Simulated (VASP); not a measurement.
**Ni: single point with r2SCAN**

Ni:

```
Ni
1.0
     2.29210    0.00000    0.00000
     0.00000    2.29210    0.00000
     0.00000    0.00000    2.29210
Ni
1
Direct
  0.00000 0.00000 0.00000
```

This isn't the form of Ni at room conditions, which is fcc.

```
Program                : VASP 6.6.1
Task                   : single point
Functional             : r2SCAN
Potentials or basis    : VASP PAW PBE potentials, release 64 (Ni)
Cutoff                 : 520 eV
k mesh                 : 14 × 14 × 14
Occupations            : fermi-dirac, width 0.1 eV
Spin                   : no spin polarisation
Dipole correction      : no
Further INCAR settings : ALGO = Normal; EDIFF = 1e-06; NBANDS = 11
```

```json
{
 "Pressure": "0.4 GPa",
 "Band gap on the k mesh": "zero (bands 5 and 6 overlap by 1.52 eV)"
}
```

Levels at points of the mesh, in eV from the Fermi level:
```csv
k point,band 3,band 4,band 5,band 6,band 7,band 8
"(0.00, 0.00, 0.00)",-3.53,0.02,0.02,0.02,21.05,21.05
"(0.50, 0.00, 0.00)",-1.13,-1.13,-1.05,0.12,4.32,26.01
"(0.50, 0.50, 0.00)",-0.89,-0.89,0.91,5.69,5.69,12.17
"(0.50, 0.50, 0.50)",-3.24,0.97,0.97,12.88,12.88,12.88
```

It took 98 s on 1 thread of Intel Xeon 8259CL (shared host), peak memory 0.13 GiB.

Caveat: the PAW data sets were made with another functional, which shifts forces and pressure a little; the run has no spin polarisation. Spin polarisation is off, so any magnetic state and its effect on volume and gap are missing.
